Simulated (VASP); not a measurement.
# CmAs3 (Pm-3m) in VASP: further runs

CmAs3 is run at these levels: PBE; tasks: single point.

Everything below comes from runs of VASP 6.6.1. Logs are shortened: lines on timing, memory, paths and dates and some standing lists are left out, and cuts for length are marked.

### Step 1. The cell of the first run

It takes space group Pm-3m (No. 221, cubic). The conventional cell has a = 4.372 Å, b = 4.372 Å, c = 4.372 Å, α = 90.00°, β = 90.00°, γ = 90.00°. Cm (site symmetry m-3m) has 12 As at 3.09 Å within 4.1 Å. Within 4.1 Å of As (site symmetry 4/mmm) lie 4 Cm at 3.09 Å and 8 As at 3.09 Å.

### Step 2. Single point, PBE, collinear spin

Contents of INCAR:

```
SYSTEM = CmAs3
ALGO = Normal
EDIFF = 1E-6
ENCUT = 520
GGA = PE
ISIF = 2
ISMEAR = 0
ISPIN = 2
LASPH = .True.
LCHARG = .False.
LMAXMIX = 6
LORBIT = 11
LREAL = .False.
LWAVE = .False.
MAGMOM = 7.21 0 0 0
NBANDS = 28
NELM = 150
PREC = Accurate
SIGMA = 0.05
```

Contents of KPOINTS:

```
k-points
0
Gamma
  8 8 8
  0 0 0
```

Contents of POSCAR:

```
CmAs3
1.0
    4.3724495609      0.0000000000      0.0000000000
    0.0000000000      4.3724495609      0.0000000000
    0.0000000000      0.0000000000      4.3724495609
Cm As
1 3
Direct
    0.0000000000      0.0000000000      0.0000000000
    0.0000000000      0.5000000000      0.5000000000
    0.5000000000      0.5000000000      0.0000000000
    0.5000000000      0.0000000000      0.5000000000
```

Potentials or basis: VASP PAW PBE potentials, release 64 (Cm, As).

Started as:

```console
cat potpaw_PBE.64/Cm/POTCAR potpaw_PBE.64/As/POTCAR > POTCAR
mpirun -np 1 vasp_std > vasp.out
```

OUTCAR:

```text
SYSTEM = CmAs3
   EDIFF = 1E-6
   ENCUT = 520
   GGA = PE
   ISIF = 2
   ISMEAR = 0
   ISPIN = 2
   LASPH = .True.
   LORBIT = 11
   LREAL = .False.
   NELM = 150
   PREC = Accurate

 ion  position               nearest neighbor table
   1  0.000  0.000  0.000-   2 3.09   3 3.09   4 3.09   2 3.09   4 3.09   2 3.09   3 3.09   2 3.09
                             3 3.09   4 3.09   4 3.09   3 3.09
   2  0.000  0.500  0.500-   1 3.09   1 3.09   1 3.09   1 3.09
   3  0.500  0.500  0.000-   1 3.09   1 3.09   1 3.09   1 3.09
   4  0.500  0.000  0.500-   1 3.09   1 3.09   1 3.09   1 3.09

  LATTYP: Found a simple cubic cell.
 ALAT       =     4.3724495609

  Lattice vectors:

 A1 = (   4.3724495609,   0.0000000000,   0.0000000000)
 A2 = (   0.0000000000,   4.3724495609,   0.0000000000)
 A3 = (   0.0000000000,   0.0000000000,   4.3724495609)

Analysis of symmetry for initial positions (statically):
=====================================================================
 Subroutine PRICEL returns:
 Original cell was already a primitive cell.

 Routine SETGRP: Setting up the symmetry group for a
 simple cubic supercell.

 Subroutine GETGRP returns: Found 48 space group operations
 (whereof 48 operations were pure point group operations)
 out of a pool of 48 trial point group operations.

The static configuration has the point symmetry O_h .

Analysis of symmetry for dynamics (positions and initial velocities):
=====================================================================
 Subroutine PRICEL returns:
 Original cell was already a primitive cell.

 Routine SETGRP: Setting up the symmetry group for a
 simple cubic supercell.

 Subroutine GETGRP returns: Found 48 space group operations
 (whereof 48 operations were pure point group operations)
 out of a pool of 48 trial point group operations.

The dynamic configuration has the point symmetry O_h .

Analysis of structural, dynamic, and magnetic symmetry:
=====================================================================
 Subroutine PRICEL returns:
 Original cell was already a primitive cell.

 Routine SETGRP: Setting up the symmetry group for a
 simple cubic supercell.

 Subroutine GETGRP returns: Found 48 space group operations
 (whereof 48 operations were pure point group operations)
 out of a pool of 48 trial point group operations.

The overall configuration has the point symmetry O_h .

 Subroutine INISYM returns: Found 48 space group operations
 (whereof 48 operations are pure point group operations),
 and found     1 'primitive' translations

----------------------------------------------------------------------------------------

                                     Primitive cell

  volume of cell :      83.5939

  direct lattice vectors                    reciprocal lattice vectors
     4.372449561  0.000000000  0.000000000     0.228704754  0.000000000  0.000000000
     0.000000000  4.372449561  0.000000000     0.000000000  0.228704754  0.000000000
     0.000000000  0.000000000  4.372449561     0.000000000  0.000000000  0.228704754

  length of vectors
     4.372449561  4.372449561  4.372449561     0.228704754  0.228704754  0.228704754

  position of ions in fractional coordinates (direct lattice)
     0.000000000  0.000000000  0.000000000
     0.000000000  0.500000000  0.500000000
     0.500000000  0.500000000  0.000000000
     0.500000000  0.000000000  0.500000000

  ion indices of the primitive-cell ions
   primitive index   ion index
                 1           1
                 2           2
                 3           3
                 4           4

----------------------------------------------------------------------------------------

 KPOINTS: k-points

Automatic generation of k-mesh.
 Grid dimensions read from file:
 generate k-points for:    8    8    8

 Generating k-lattice:

  Cartesian coordinates                     Fractional coordinates (reciprocal lattice)
     0.028588094  0.000000000  0.000000000     0.125000000  0.000000000  0.000000000
     0.000000000  0.028588094  0.000000000     0.000000000  0.125000000  0.000000000
     0.000000000  0.000000000  0.028588094     0.000000000  0.000000000  0.125000000

  Length of vectors
     0.028588094  0.028588094  0.028588094

  Shift w.r.t. Gamma in fractional coordinates (k-lattice)
     0.000000000  0.000000000  0.000000000

 Subroutine IBZKPT returns following result:
 ===========================================

 Found     35 irreducible k-points:

 Following reciprocal coordinates:
            Coordinates               Weight
  0.000000  0.000000  0.000000      1.000000
  0.125000  0.000000  0.000000      6.000000
  0.250000  0.000000  0.000000      6.000000
  0.375000  0.000000  0.000000      6.000000
  0.500000  0.000000  0.000000      3.000000
  0.125000  0.125000  0.000000     12.000000
[... 16 lines left out ...]
  0.375000  0.375000  0.125000     24.000000
  0.500000  0.375000  0.125000     24.000000
 [... further k-points ...]
   k-points           NKPTS =     35   k-points in BZ     NKDIM =     35   number of bands    NBANDS=     28
   number of dos      NEDOS =    301   number of ions     NIONS =      4
   total plane-waves  NPLWV =  46656
   dimension x,y,z NGX =    36 NGY =   36 NGZ =   36
   dimension x,y,z NGXF=    72 NGYF=   72 NGZF=   72
   ions per type =               1   3
   NGX,Y,Z   is equivalent  to a cutoff of  13.69, 13.69, 13.69 a.u.
   NGXF,Y,Z  is equivalent  to a cutoff of  27.38, 27.38, 27.38 a.u.
 SYSTEM =  CmAs3
   PREC   = accura    normal or accurate (medium, high low for compatibility)
   ISTART =      0    job   : 0-new  1-cont  2-samecut
   ICHARG =      2    charge: 1-file 2-atom 10-const
   ISPIN  =      2    spin polarized calculation?
   LNONCOLLINEAR =      F non collinear calculations
   LSORBIT =      F    spin-orbit coupling
   LASPH  =      T    aspherical Exc in radial PAW
   ENCUT  =  520.0 eV  38.22 Ry    6.18 a.u.   8.13  8.13  8.13*2*pi/ulx,y,z
   NELM   =    150;   NELMIN=  2; NELMDL= -5     # of ELM steps
   EDIFF  = 0.1E-05   stopping-criterion for ELM
   LREAL  =      F    real-space projection
   EDIFFG = 0.1E-04   stopping-criterion for IOM
   NSW    =      0    number of steps for IOM
   IBRION =     -1    ionic relax: 0-MD 1-quasi-New 2-CG
   NFREE  =      0    steps in history (QN), initial steepest desc. (CG)
   ISIF   =      2    stress and relaxation
   ISYM   =      2    0-nonsym 1-usesym 2-fastsym
   POTIM  = 0.5000    time-step for ionic-motion
   TEBEG  =    0.0;   TEEND  =   0.0 temperature during run
   PSTRESS=    0.0 pullay stress
   NELECT =      33.0000    total number of electrons
   NUPDOWN=      -1.0000    fix difference up-down
   EMIN   =  10.00;   EMAX   =-10.00  energy-range for DOS
[... 5 lines left out ...]
     AMIX     =   0.40;   BMIX     =  1.00
     AMIX_MAG =   1.60;   BMIX_MAG =  1.00
  volume/ion in A,a.u.               =      20.90       141.03
  Fermi-wavevector in a.u.,A,eV,Ry     =   1.200940  2.269448 19.623099  1.442257
  Thomas-Fermi vector in A             =   2.336762
   LORBIT       =     11    0 simple, 1 ext, 2 COOP (PROOUT), +10 PAW based schemes
   GGA     = PE    functional components
   LHFCALC =     F    Hartree Fock is set to
   AEXX    =    0.0000 exact exchange contribution
   IVDW    =     0    specifies the selected vdW correction
   LEPSILON=     F    determine dielectric tensor
   LRPA    =     F    only Hartree local field effects (RPA)
 spin polarized calculation
 Gauss-broadening in eV      SIGMA  =   0.05
  energy-cutoff  :      520.00
  volume of cell :       83.59
 maximum number of plane-waves:      2301
 NGX is ok and might be reduce to    36
   NGX = 17   NGY = 17   NGZ = 17

 number of electron      33.0000000 magnetization      -0.5282206

 number of electron      33.0000000 magnetization       0.6479039

 Free energy of the ion-electron system (eV)
  ---------------------------------------------------
  ext. energy  EPLUGINS =         0.00000000
  ---------------------------------------------------
  free energy    TOTEN  =       -29.89883686 eV

  energy without entropy =      -29.88145937  energy(sigma->0) =      -29.89014811

 E-fermi :   7.8192     XC(G=0): -11.0506

 val. band max:        7.8169588210   @ k =   0.1250   0.1250   0.0000
 cond. band min:       7.8193383203   @ k =   0.2500   0.2500   0.1250
 fundamental gap:      0.0023794993
 Fermi energy:         7.8192058580

 spin component 1

 k-point     1 :       0.0000    0.0000    0.0000
  band No.  band energies     occupation
      1     -41.8491      1.00000
      2     -12.2469      1.00000
      3     -12.2468      1.00000
      4     -12.2468      1.00000
      5      -5.8328      1.00000
      6      -1.2680      1.00000
[... 20 lines left out ...]
     27      11.1267      0.00000
     28      11.1267      0.00000

 k-point     2 :       0.1250    0.0000    0.0000
  band No.  band energies     occupation
      1     -41.8489      1.00000
      2     -12.2793      1.00000
      3     -12.2434      1.00000
      4     -12.2433      1.00000
      5      -5.6909      1.00000
      6      -1.5112      1.00000
[... 20 lines left out ...]
     27      10.9855      0.00000
     28      11.0584      0.00000

 k-point     3 :       0.2500    0.0000    0.0000
  band No.  band energies     occupation
      1     -41.8485      1.00000
      2     -12.3557      1.00000
      3     -12.2350      1.00000
      4     -12.2350      1.00000
      5      -5.2879      1.00000
      6      -2.1431      1.00000
[... 616 lines left out ...]
      3     -12.3736      1.00000
      4     -12.2319      1.00000
      5      -3.8517      1.00000
      6      -2.5591      1.00000
[... 20 lines left out ...]
     27      13.5250      0.00000
     28      15.4921      0.00000

 k-point    24 :       0.5000    0.3750    0.1250
  band No.  band energies     occupation
      1     -41.8466      1.00000
      2     -12.4039      1.00000
      3     -12.3710      1.00000
      4     -12.2281      1.00000
      5      -3.5710      1.00000
      6      -2.8394      1.00000
[... 20 lines left out ...]
     27      14.4009      0.00000
     28      15.2659      0.00000

 [... further k-points ...]

 spin component 2

 k-point     1 :       0.0000    0.0000    0.0000
  band No.  band energies     occupation
      1     -41.4317      1.00000
      2     -11.9551      1.00000
      3     -11.9550      1.00000
      4     -11.9550      1.00000
      5      -5.8563      1.00000
      6      -1.2957      1.00000
[... 20 lines left out ...]
     27      11.1138      0.00000
     28      11.1138      0.00000

 k-point     2 :       0.1250    0.0000    0.0000
  band No.  band energies     occupation
      1     -41.4315      1.00000
      2     -11.9900      1.00000
      3     -11.9514      1.00000
      4     -11.9513      1.00000
      5      -5.7126      1.00000
      6      -1.5369      1.00000
[... 20 lines left out ...]
     27      11.1386      0.00000
     28      11.1994      0.00000

 k-point     3 :       0.2500    0.0000    0.0000
  band No.  band energies     occupation
      1     -41.4311      1.00000
      2     -12.0718      1.00000
      3     -11.9426      1.00000
      4     -11.9425      1.00000
      5      -5.3056      1.00000
      6      -2.1649      1.00000
[... 616 lines left out ...]
      3     -12.0893      1.00000
      4     -11.9392      1.00000
      5      -3.8673      1.00000
      6      -2.5766      1.00000
[... 20 lines left out ...]
     27      13.6246      0.00000
     28      15.5615      0.00000

 k-point    24 :       0.5000    0.3750    0.1250
  band No.  band energies     occupation
      1     -41.4292      1.00000
      2     -12.1217      1.00000
      3     -12.0866      1.00000
      4     -11.9352      1.00000
      5      -3.5893      1.00000
      6      -2.8568      1.00000
[... 20 lines left out ...]
     27      14.4805      0.00000
     28      15.3395      0.00000

 [... further k-points ...]

------------------------ aborting loop because EDIFF is reached ----------------------------------------

  FORCE on cell =-STRESS in cart. coord.  units (eV):
  Direction    XX          YY          ZZ          XY          YZ          ZX
  --------------------------------------------------------------------------------------
  -------------------------------------------------------------------------------------
  Total       -2.4317535     -2.4317535     -2.4317535      0.0000000      0.0000000     -0.0000000
  in kB      -46.6074892    -46.6074892    -46.6074892      0.0000000      0.0000000     -0.0000000
  external PRESSURE =     -46.6074892 kB  Pullay stress =       0.0000000 kB

 VOLUME and BASIS-vectors are now :
 -----------------------------------------------------------------------------
  energy-cutoff  :      520.00
  volume of cell :       83.59
      direct lattice vectors                 reciprocal lattice vectors
     4.372449561  0.000000000  0.000000000     0.228704754  0.000000000  0.000000000
     0.000000000  4.372449561  0.000000000     0.000000000  0.228704754  0.000000000
     0.000000000  0.000000000  4.372449561     0.000000000  0.000000000  0.228704754

 POSITION                                       TOTAL-FORCE (eV/Angst)
 -----------------------------------------------------------------------------------
      0.00000      0.00000      0.00000         0.000000      0.000000      0.000000
      0.00000      2.18622      2.18622         0.000000      0.000000      0.000000
      2.18622      2.18622      0.00000         0.000000      0.000000      0.000000
      2.18622      0.00000      2.18622         0.000000      0.000000      0.000000
 -----------------------------------------------------------------------------------
    total drift:                                0.000000     -0.000000     -0.000000

  FREE ENERGIE OF THE ION-ELECTRON SYSTEM (eV)
  ---------------------------------------------------
  free  energy   TOTEN  =       -29.8988368554 eV

  energy  without entropy=      -29.8814593680  energy(sigma->0) =      -29.89014811

 total charge

# of ion       s       p       d       f       tot
--------------------------------------------------
    1        2.134   6.243   0.649   7.338  16.364
    2        1.302   1.322   0.039   0.000   2.662
    3        1.302   1.322   0.039   0.000   2.662
    4        1.302   1.322   0.039   0.000   2.662
--------------------------------------------------
tot          6.040  10.208   0.765   7.338  24.351

 magnetization (x)

# of ion       s       p       d       f       tot
--------------------------------------------------
    1        0.003  -0.015   0.009   0.741   0.739
    2        0.000  -0.023   0.001   0.000  -0.021
    3        0.000  -0.023   0.001   0.000  -0.021
    4        0.000  -0.023   0.001   0.000  -0.021
--------------------------------------------------
tot          0.004  -0.083   0.013   0.741   0.675
```

It took 3.9 min on 1 thread of Intel Xeon Platinum 8559C (Emerald Rapids), shared host; peak memory 0.34 GiB.

Results:

- Free energy: -29.8988 eV
- Pressure: -4.7 GPa
- Net moment: 0.65 μB per cell
- Site moments: Cm +0.74; As -0.02 μB
- Valence electrons inside the program's atomic spheres: Cm 16.36; As 2.66

Caveat: the magnetic or orbital state may not be the lowest; the cell stands under tension; spin-orbit coupling is left out, which moves the levels of the heavy elements.

### Step 3. Single point, PBE, collinear spin

This run uses another cell than the first one, of 26.03 Å³/atom.

Contents of INCAR:

```
SYSTEM = CmAs3
PREC = Accurate ; ENCUT = 520
EDIFF = 1E-6 ; ISMEAR = 0
SIGMA = 0.05 ; LREAL = .False.
LASPH = .True. ; NELM = 150
ALGO = Normal ; ISIF = 2
LWAVE = .False. ; LCHARG = .False.
ISPIN = 2 ; MAGMOM = 7 0 0 0
LORBIT = 11 ; LMAXMIX = 6
GGA = PE ; NBANDS = 28
```

Contents of KPOINTS:

```
regular mesh
0
Gamma
  4 4 4
  0 0 0
```

Contents of POSCAR:

```
CmAs3
1.0
    4.7044051049      0.0000000000      0.0000000000
    0.0000000000      4.7044051049      0.0000000000
    0.0000000000      0.0000000000      4.7044051049
Cm As
1 3
Direct
    0.0000000000      0.0000000000      0.0000000000
    0.0000000000      0.5000000000      0.5000000000
    0.5000000000      0.5000000000      0.0000000000
    0.5000000000      0.0000000000      0.5000000000
```

Potentials or basis: VASP PAW PBE potentials, release 64 (Cm, As).

Started as:

```console
cat potpaw_PBE.64/Cm/POTCAR potpaw_PBE.64/As/POTCAR > POTCAR
mpirun -np 1 vasp_std > vasp.out
```

Wall time 2.8 min (1 thread of Intel Xeon Platinum 8559C (Emerald Rapids), shared host); peak memory 0.27 GiB.

It converged, with:

```
Free energy                                           : -28.6559 eV
Pressure                                              : -11.9 GPa
Band gap on the k mesh                                : zero (filled and empty bands overlap)
Net moment                                            : 0.98 μB per cell
Site moments                                          : Cm +1.04; As -0.01 μB
Valence electrons inside the program's atomic spheres : Cm 16.14; As 2.58
```

Levels at points of the mesh, in eV from the Fermi level:
Spin up:
```csv
k point,band 14,band 15,band 16,band 17,band 18,band 19,band 20,band 21
"(0.00, 0.00, 0.00)",-0.62,0.25,0.25,0.25,0.84,0.84,0.84,1.44
"(0.50, 0.00, 0.00)",-0.86,-0.65,-0.65,-0.47,-0.47,0.26,0.34,0.34
"(0.50, 0.50, 0.00)",-1.29,-0.93,-0.45,-0.45,-0.18,0.17,0.19,0.19
"(0.50, 0.50, 0.50)",-1.04,-0.53,0.11,0.11,0.11,0.98,2.78,2.78
```
Spin down:
| k point | band 13 | band 14 | band 15 | band 16 | band 17 | band 18 | band 19 | band 20 |
| --- | --- | --- | --- | --- | --- | --- | --- | --- |
| (0.00, 0.00, 0.00) | -0.55 | -0.23 | -0.23 | -0.23 | 0.25 | 1.48 | 1.60 | 1.60 |
| (0.50, 0.00, 0.00) | -1.35 | -0.81 | -0.16 | -0.16 | -0.09 | 0.21 | 0.74 | 0.92 |
| (0.50, 0.50, 0.00) | -1.12 | -1.12 | -0.39 | -0.39 | -0.36 | 0.50 | 0.67 | 0.91 |
| (0.50, 0.50, 0.50) | -0.41 | -0.41 | 0.34 | 0.42 | 0.42 | 0.42 | 1.09 | 2.80 |

Caveat: the magnetic or orbital state may not be the lowest; the cell stands under tension; spin-orbit coupling is left out, which moves the levels of the heavy elements.
